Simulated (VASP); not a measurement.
The system is CsBr.

```xyz
2
Lattice="4.3256 0.0000 0.0000 0.0000 4.3256 0.0000 0.0000 0.0000 4.3256" Properties=species:S:1:pos:R:3 pbc="T T T"
Cs    0.0000    0.0000    0.0000
Br    2.1628    2.1628    2.1628
```

Base run:

- Program: VASP 6.6.1
- Functional: PBEsol
- Potentials or basis: VASP PAW PBE potentials, release 64 (Cs_sv, Br)
- Cutoff: 500 eV
- k mesh: 6 × 6 × 6
- Occupations: fermi-dirac, width 0.02 eV
- Spin: no spin polarisation

Its results: band gap on the k mesh 4.22 eV (least direct gap 4.23 eV); pressure -0.7 GPa.

**Question.** The run is repeated on the same cell with these changes: functional from PBEsol to PBE; occupations from fermi-dirac, width 0.02 eV to gaussian, width 0.02 eV. What comes out?

**Answer.** Band gap on the k mesh 4.41 eV (least direct gap 4.42 eV); pressure 0.7 GPa.

Caveats: spin-orbit coupling is left out, which moves the levels of the heavy elements; the PAW data sets were made with another functional, which shifts forces and pressure a little (at least some runs).

Wall time of the runs with 2 atoms in the input: PBE single point, 19 s; PBEsol single point, 20 s. They ran on one MPI rank of Intel Xeon 8259CL. Launch command: `mpirun -np 1 vasp_std > vasp.out`. This isn't a like-for-like benchmark. The hosts were shared with other jobs.
